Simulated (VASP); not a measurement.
Set up this calculation in VASP 6.6.1, as the native input.

```yaml
Task: single point
Functional: PBE
Dispersion: D3(BJ)
Potentials_or_basis: VASP PAW PBE potentials, release 64 (Zn, Se)
Cutoff: 400 eV
k_mesh: 9 × 9 × 1
Occupations: gaussian, width 0.05 eV
Spin: no spin polarisation
Dipole_correction: yes
Further_INCAR_settings: ALGO = Normal; EDIFF = 1e-06; NBANDS = 26; NELMDL = -8
```

The structure of ZnSe lies in POSCAR:

```
ZnSe
1.0
    4.0653987219      0.0000000000      0.0000000000
   -2.0326993610      3.5207385697      0.0000000000
    0.0000000000      0.0000000000     18.0124953652
Zn Se
2 2
Direct
    0.3333333333      0.6666666667      0.2640526804
    0.0000000000      1.0000000000      0.4931296406
    0.6666666667      0.3333333333      0.2498265737
    0.3333333333      0.6666666667      0.4789035338
```

The input as run:

INCAR

```
PREC     = Accurate       # precision mode
ENCUT    = 400            # plane-wave cutoff, eV
EDIFF    = 1E-6           # SCF threshold, eV
ISMEAR   = 0              # smearing method
SIGMA    = 0.05           # smearing width, eV
LREAL    = F              # projectors in reciprocal space
LASPH    = T              # aspherical terms in the spheres
NELM     = 120            # most SCF steps
ALGO     = Normal         # electronic algorithm
ISIF     = 2              # what is computed and relaxed
LWAVE    = F              # write WAVECAR
LCHARG   = F              # write CHGCAR
LDIPOL   = T            
IDIPOL   = 3            
DIPOL    = 0.5 0.5 0.371
GGA      = PE             # functional
IVDW     = 12             # dispersion correction
NBANDS   = 26             # bands
GGA_COMPAT= F            
NELMDL   = -8
```

KPOINTS

```
Automatic mesh
0
Gamma
  9 9 1
```

Potentials or basis: VASP PAW PBE potentials, release 64 (Zn, Se).

The run is started by

```bash
$ cat potpaw_PBE.64/Zn/POTCAR potpaw_PBE.64/Se/POTCAR > POTCAR
$ mpirun -np 1 vasp_std > vasp.out
```

Results of the run:

| Quantity | Value |
| --- | --- |
| Largest force | 0.145 eV/Å |
| Band gap on the k mesh | 1.14 eV, direct |
| Dispersion energy per atom | -0.183 eV |

Wall time 65 s on 1 thread of Intel(R) Xeon(R) 6975P-C (Granite Rapids) (shared host), peak memory 0.32 GiB.
